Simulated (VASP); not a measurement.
# CdTe (F-43m) in VASP: a series of runs

The runs below take CdTe through single point, with LDA.

Everything below comes from runs of VASP 6.6.1. Logs are shortened: lines on timing, memory, paths and dates and some standing lists are left out, and cuts for length are marked.

**1. The cell of the first run**

The structure is cubic, space group F-43m (No. 216). The conventional cell has a = 6.565 Å, b = 6.565 Å, c = 6.565 Å, α = 90.00°, β = 90.00°, γ = 90.00°. Within 3.7 Å of Cd (site symmetry -43m) lie 4 Te at 2.84 Å. Te (site symmetry -43m) has 4 Cd at 2.84 Å within 3.7 Å.

**2. Single point, LDA (35.37 Å³/atom)**

Input file INCAR:

```
SYSTEM = CdTe
PREC     = Accurate       ! precision mode
ENCUT    = 500            ! plane-wave cutoff, eV
EDIFF    = 1E-6           ! SCF threshold, eV
ISMEAR   = 0              ! smearing method
SIGMA    = 0.02           ! smearing width, eV
LREAL    = .FALSE.        ! projectors in reciprocal space
LASPH    = .TRUE.         ! aspherical terms in the spheres
NELM     = 120            ! most SCF steps
ALGO     = Normal         ! electronic algorithm
ISIF     = 2              ! what is computed and relaxed
LWAVE    = .FALSE.        ! write WAVECAR
LCHARG   = .TRUE.         ! write CHGCAR
GGA      = CA             ! functional
LELF     = .TRUE.         ! ELF
LVHAR    = .TRUE.       
NBANDS   = 16             ! bands
GGA_COMPAT= .FALSE.
```

Input file KPOINTS:

```
Automatic mesh
0
G
  10 10 10
  0 0 0
```

Input file POSCAR:

```
CdTe
1.0
    0.0000000000      3.2826364684      3.2826364684
    3.2826364684      0.0000000000      3.2826364684
    3.2826364684      3.2826364684      0.0000000000
Cd Te
1 1
Direct
    0.0000000000      0.0000000000      0.0000000000
    0.2500000000      0.2500000000      0.2500000000
```

Potentials or basis: VASP PAW LDA potentials, release 64 (Cd, Te).

Started as:

```sh
cat potpaw_LDA.64/Cd/POTCAR potpaw_LDA.64/Te/POTCAR > POTCAR
mpirun -np 1 vasp_std > vasp.out
```

OUTCAR:

```text
SYSTEM = CdTe
   PREC = Accurate
   ENCUT = 500
   EDIFF = 1E-6
   ISMEAR = 0
   LREAL = .FALSE.
   LASPH = .TRUE.
   NELM = 120
   ISIF = 2
   GGA = CA

 ion  position               nearest neighbor table
   1  0.000  0.000  0.000-   2 2.84   2 2.84   2 2.84   2 2.84
   2  0.250  0.250  0.250-   1 2.84   1 2.84   1 2.84   1 2.84

  LATTYP: Found a face centered cubic cell.
 ALAT       =     6.5652729368

  Lattice vectors:

 A1 = (   0.0000000000,   3.2826364684,   3.2826364684)
 A2 = (   3.2826364684,   0.0000000000,   3.2826364684)
 A3 = (   3.2826364684,   3.2826364684,   0.0000000000)

Analysis of symmetry for initial positions (statically):
=====================================================================
 Subroutine PRICEL returns:
 Original cell was already a primitive cell.

 Routine SETGRP: Setting up the symmetry group for a
 face centered cubic supercell.

 Subroutine GETGRP returns: Found 24 space group operations
 (whereof 24 operations were pure point group operations)
 out of a pool of 48 trial point group operations.

The static configuration has the point symmetry T_d .

Analysis of symmetry for dynamics (positions and initial velocities):
=====================================================================
 Subroutine PRICEL returns:
 Original cell was already a primitive cell.

 Routine SETGRP: Setting up the symmetry group for a
 face centered cubic supercell.

 Subroutine GETGRP returns: Found 24 space group operations
 (whereof 24 operations were pure point group operations)
 out of a pool of 48 trial point group operations.

The dynamic configuration has the point symmetry T_d .

 Subroutine INISYM returns: Found 24 space group operations
 (whereof 24 operations are pure point group operations),
 and found     1 'primitive' translations

----------------------------------------------------------------------------------------

                                     Primitive cell

  volume of cell :      70.7454

  direct lattice vectors                    reciprocal lattice vectors
     0.000000000  3.282636468  3.282636468    -0.152316592  0.152316592  0.152316592
     3.282636468  0.000000000  3.282636468     0.152316592 -0.152316592  0.152316592
     3.282636468  3.282636468  0.000000000     0.152316592  0.152316592 -0.152316592

  length of vectors
     4.642349014  4.642349014  4.642349014     0.263820076  0.263820076  0.263820076

  position of ions in fractional coordinates (direct lattice)
     0.000000000  0.000000000  0.000000000
     0.250000000  0.250000000  0.250000000

  ion indices of the primitive-cell ions
   primitive index   ion index
                 1           1
                 2           2

----------------------------------------------------------------------------------------

 KPOINTS: Automatic mesh

Automatic generation of k-mesh.
 Grid dimensions read from file:
 generate k-points for:   10   10   10

 Generating k-lattice:

  Cartesian coordinates                     Fractional coordinates (reciprocal lattice)
    -0.015231659  0.015231659  0.015231659     0.100000000  0.000000000  0.000000000
     0.015231659 -0.015231659  0.015231659     0.000000000  0.100000000  0.000000000
     0.015231659  0.015231659 -0.015231659     0.000000000  0.000000000  0.100000000

  Length of vectors
     0.026382008  0.026382008  0.026382008

  Shift w.r.t. Gamma in fractional coordinates (k-lattice)
     0.000000000  0.000000000  0.000000000

 Subroutine IBZKPT returns following result:
 ===========================================

 Found     47 irreducible k-points:

 Following reciprocal coordinates:
            Coordinates               Weight
  0.000000  0.000000  0.000000      1.000000
  0.100000  0.000000  0.000000      8.000000
  0.200000  0.000000  0.000000      8.000000
  0.300000  0.000000  0.000000      8.000000
  0.400000  0.000000  0.000000      8.000000
  0.500000  0.000000  0.000000      4.000000
[... 16 lines left out ...]
  0.300000  0.300000  0.000000      6.000000
  0.400000  0.300000  0.000000     24.000000
 [... further k-points ...]
   k-points           NKPTS =     47   k-points in BZ     NKDIM =     47   number of bands    NBANDS=     16
   number of dos      NEDOS =    301   number of ions     NIONS =      2
   total plane-waves  NPLWV =  46656
   dimension x,y,z NGX =    36 NGY =   36 NGZ =   36
   dimension x,y,z NGXF=    72 NGYF=   72 NGZF=   72
   ions per type =               1   1
   NGX,Y,Z   is equivalent  to a cutoff of  12.89, 12.89, 12.89 a.u.
   NGXF,Y,Z  is equivalent  to a cutoff of  25.78, 25.78, 25.78 a.u.
 SYSTEM =  CdTe
   PREC   = accura    normal or accurate (medium, high low for compatibility)
   ISTART =      0    job   : 0-new  1-cont  2-samecut
   ICHARG =      2    charge: 1-file 2-atom 10-const
   ISPIN  =      1    spin polarized calculation?
   LNONCOLLINEAR =      F non collinear calculations
   LSORBIT =      F    spin-orbit coupling
   LASPH  =      T    aspherical Exc in radial PAW
   ENCUT  =  500.0 eV  36.75 Ry    6.06 a.u.   8.46  8.46  8.46*2*pi/ulx,y,z
   NELM   =    120;   NELMIN=  2; NELMDL= -5     # of ELM steps
   EDIFF  = 0.1E-05   stopping-criterion for ELM
   LREAL  =      F    real-space projection
   EDIFFG = 0.1E-04   stopping-criterion for IOM
   NSW    =      0    number of steps for IOM
   IBRION =     -1    ionic relax: 0-MD 1-quasi-New 2-CG
   NFREE  =      0    steps in history (QN), initial steepest desc. (CG)
   ISIF   =      2    stress and relaxation
   ISYM   =      2    0-nonsym 1-usesym 2-fastsym
   POTIM  = 0.5000    time-step for ionic-motion
   TEBEG  =    0.0;   TEEND  =   0.0 temperature during run
   PSTRESS=    0.0 pullay stress
   NELECT =      18.0000    total number of electrons
   NUPDOWN=      -1.0000    fix difference up-down
   EMIN   =  10.00;   EMAX   =-10.00  energy-range for DOS
   EFERMI =   0.00;   METHOD = LEGACY
   ISMEAR =     0;   SIGMA  =   0.02  broadening in eV -4-tet -1-fermi 0-gaus
   EFERMI_NEDOS =   21; number of points for ismear=-14 and -15
   IALGO  =     38    algorithm
   IMIX   =      4    mixing-type and parameters
     AMIX     =   0.40;   BMIX     =  1.00
     AMIX_MAG =   1.60;   BMIX_MAG =  1.00
  volume/ion in A,a.u.               =      35.37       238.71
  Fermi-wavevector in a.u.,A,eV,Ry     =   1.037368  1.960341 14.641672  1.076133
  Thomas-Fermi vector in A             =   2.171803
   LORBIT       =      0    0 simple, 1 ext, 2 COOP (PROOUT), +10 PAW based schemes
   GGA     = CA    functional components
   LHFCALC =     F    Hartree Fock is set to
   AEXX    =    0.0000 exact exchange contribution
   IVDW    =     0    specifies the selected vdW correction
   LEPSILON=     F    determine dielectric tensor
   LRPA    =     F    only Hartree local field effects (RPA)
 non-spin polarized calculation
 Gauss-broadening in eV      SIGMA  =   0.02
  energy-cutoff  :      500.00
  volume of cell :       70.75
 maximum number of plane-waves:      1823
 NGX is ok and might be reduce to    36

 number of electron      18.0000006 magnetization

 Free energy of the ion-electron system (eV)
  ---------------------------------------------------
  ext. energy  EPLUGINS =         0.00000000
  ---------------------------------------------------
  free energy    TOTEN  =        -6.01265320 eV

  energy without entropy =       -6.01265320  energy(sigma->0) =       -6.01265320

 E-fermi :   1.9460     XC(G=0):  -8.7827

 val. band max:        1.8044818821   @ k =   0.0000   0.0000   0.0000
 cond. band min:       2.2411099226   @ k =   0.0000   0.0000   0.0000
 fundamental gap:      0.4366280405
 Fermi energy:         1.9459680072

 k-point     1 :       0.0000    0.0000    0.0000
  band No.  band energies     occupation
      1      -9.2227      2.00000
      2      -6.3547      2.00000
      3      -6.3547      2.00000
      4      -6.3547      2.00000
      5      -6.1182      2.00000
      6      -6.1182      2.00000
[... 8 lines left out ...]
     15      11.0721      0.00000
     16      11.0721      0.00000

 k-point     2 :       0.1000    0.0000    0.0000
  band No.  band energies     occupation
      1      -9.1874      2.00000
      2      -6.3481      2.00000
      3      -6.3481      2.00000
      4      -6.3277      2.00000
      5      -6.1188      2.00000
      6      -6.1188      2.00000
[... 8 lines left out ...]
     15      10.4983      0.00000
     16      10.4983      0.00000

 k-point     3 :       0.2000    0.0000    0.0000
  band No.  band energies     occupation
      1      -9.0946      2.00000
      2      -6.3317      2.00000
      3      -6.3317      2.00000
      4      -6.2404      2.00000
      5      -6.1193      2.00000
      6      -6.1193      2.00000
[... 8 lines left out ...]
     15      10.1190      0.00000
     16      10.1190      0.00000

 k-point     4 :       0.3000    0.0000    0.0000
  band No.  band energies     occupation
      1      -8.9800      2.00000
      2      -6.3137      2.00000
      3      -6.3137      2.00000
      4      -6.1172      2.00000
      5      -6.1172      2.00000
      6      -6.0858      2.00000
[... 8 lines left out ...]
     15      10.3453      0.00000
     16      10.3453      0.00000
[... 324 lines left out ...]
 k-point    22 :      -0.2000    0.2000    0.0000
  band No.  band energies     occupation
      1      -8.9416      2.00000
      2      -6.3049      2.00000
      3      -6.2942      2.00000
      4      -6.1289      2.00000
      5      -6.1275      2.00000
      6      -6.0274      2.00000
[... 8 lines left out ...]
     15      11.1088      0.00000
     16      11.7748      0.00000

 k-point    23 :       0.3000    0.3000    0.0000
  band No.  band energies     occupation
      1      -8.9024      2.00000
      2      -6.2620      2.00000
      3      -6.2620      2.00000
      4      -6.1955      2.00000
      5      -6.1001      2.00000
      6      -6.0124      2.00000
[... 8 lines left out ...]
     15      11.8119      0.00000
     16      12.9204      0.00000

 k-point    24 :       0.4000    0.3000    0.0000
  band No.  band energies     occupation
      1      -8.8316      2.00000
      2      -6.2512      2.00000
      3      -6.2437      2.00000
      4      -6.1864      2.00000
      5      -6.0977      2.00000
      6      -5.8832      2.00000
[... 8 lines left out ...]
     15      12.1881      0.00000
     16      13.1419      0.00000

 [... further k-points ...]

------------------------ aborting loop because EDIFF is reached ----------------------------------------

  FORCE on cell =-STRESS in cart. coord.  units (eV):
  Direction    XX          YY          ZZ          XY          YZ          ZX
  --------------------------------------------------------------------------------------
  -------------------------------------------------------------------------------------
  Total       -1.1538410     -1.1538410     -1.1538410      0.0000000      0.0000000      0.0000000
  in kB      -26.1311306    -26.1311306    -26.1311306      0.0000000      0.0000000      0.0000000
  external PRESSURE =     -26.1311306 kB  Pullay stress =       0.0000000 kB

 VOLUME and BASIS-vectors are now :
 -----------------------------------------------------------------------------
  energy-cutoff  :      500.00
  volume of cell :       70.75
      direct lattice vectors                 reciprocal lattice vectors
     0.000000000  3.282636468  3.282636468    -0.152316592  0.152316592  0.152316592
     3.282636468  0.000000000  3.282636468     0.152316592 -0.152316592  0.152316592
     3.282636468  3.282636468  0.000000000     0.152316592  0.152316592 -0.152316592

 POSITION                                       TOTAL-FORCE (eV/Angst)
 -----------------------------------------------------------------------------------
      0.00000      0.00000      0.00000        -0.000000     -0.000000     -0.000000
      1.64132      1.64132      1.64132         0.000000      0.000000      0.000000
 -----------------------------------------------------------------------------------
    total drift:                                0.000000      0.000000      0.000000

  FREE ENERGIE OF THE ION-ELECTRON SYSTEM (eV)
  ---------------------------------------------------
  free  energy   TOTEN  =        -6.0126532017 eV

  energy  without entropy=       -6.0126532017  energy(sigma->0) =       -6.01265320
```

Wall time 35 s (1 thread of Intel Xeon 8481C, shared host); peak memory 0.2 GiB.

Results:

```yaml
Free_energy: -6.0127 eV
Pressure: -2.6 GPa
Band_gap_on_the_k_mesh: 0.44 eV
```

Levels at points of the mesh, in eV from the valence-band top:
```csv
k point,band 6,band 7,band 8,band 9,band 10,band 11,band 12,band 13
"(0.00, 0.00, 0.00)",-7.92,0.00,0.00,0.00,0.44,4.53,4.53,4.53
"(0.50, 0.00, 0.00)",-7.61,-4.28,-0.73,-0.73,1.62,5.11,5.11,6.82
"(0.50, 0.50, 0.00)",-7.49,-4.20,-1.76,-1.76,2.52,2.55,8.43,8.79
```

Caveat: semilocal functionals underestimate gaps, and a narrow one can read as zero; spin-orbit coupling is left out, which moves the levels of the heavy elements.

**3. Single point, LDA (31.29 Å³/atom)**

This run uses another cell than the first one, of 31.29 Å³/atom.

Input file INCAR:

```
PREC     = Accurate       # precision mode
ENCUT    = 500            # plane-wave cutoff, eV
EDIFF    = 1E-6           # SCF threshold, eV
ISMEAR   = 0              # smearing method
SIGMA    = 0.02           # smearing width, eV
LREAL    = False          # projectors in reciprocal space
LASPH    = True           # aspherical terms in the spheres
NELM     = 120            # most SCF steps
ALGO     = Normal         # electronic algorithm
ISIF     = 2              # what is computed and relaxed
LWAVE    = False          # write WAVECAR
LCHARG   = False          # write CHGCAR
NBANDS   = 16             # bands
GGA_COMPAT= False
```

Input file KPOINTS:

```
regular mesh
0
Gamma
  10 10 10
```

Input file POSCAR:

```
CdTe
1.0
    0.0000000000      3.1511877969      3.1511877969
    3.1511877969      0.0000000000      3.1511877969
    3.1511877969      3.1511877969      0.0000000000
Cd Te
1 1
Direct
    0.0000000000      0.0000000000      0.0000000000
    0.2500000000      0.2500000000      0.2500000000
```

Potentials or basis: VASP PAW LDA potentials, release 64 (Cd, Te).

Started as:

```sh
cat potpaw_LDA.64/Cd/POTCAR potpaw_LDA.64/Te/POTCAR > POTCAR
mpirun -np 1 vasp_std > vasp.out
```

Run time: 38 s. Hardware: 1 thread of Intel Xeon 8481C, shared host; peak memory 0.19 GiB.

Results (log left out):

```yaml
Free_energy: -6.0206 eV
Pressure: 2.9 GPa
Band_gap_on_the_k_mesh: 0.81 eV
```

Levels at points of the mesh, in eV from the valence-band top:
```tsv
k point	band 6	band 7	band 8	band 9	band 10	band 11	band 12	band 13
(0.00, 0.00, 0.00)	-8.29	0.00	0.00	0.00	0.81	4.43	4.43	4.43
(0.50, 0.00, 0.00)	-7.87	-5.01	-0.92	-0.92	1.74	5.05	5.05	6.88
(0.50, 0.50, 0.00)	-7.71	-4.80	-2.20	-2.20	2.25	2.51	9.12	9.41
```

Caveat: spin-orbit coupling is left out, which moves the levels of the heavy elements.
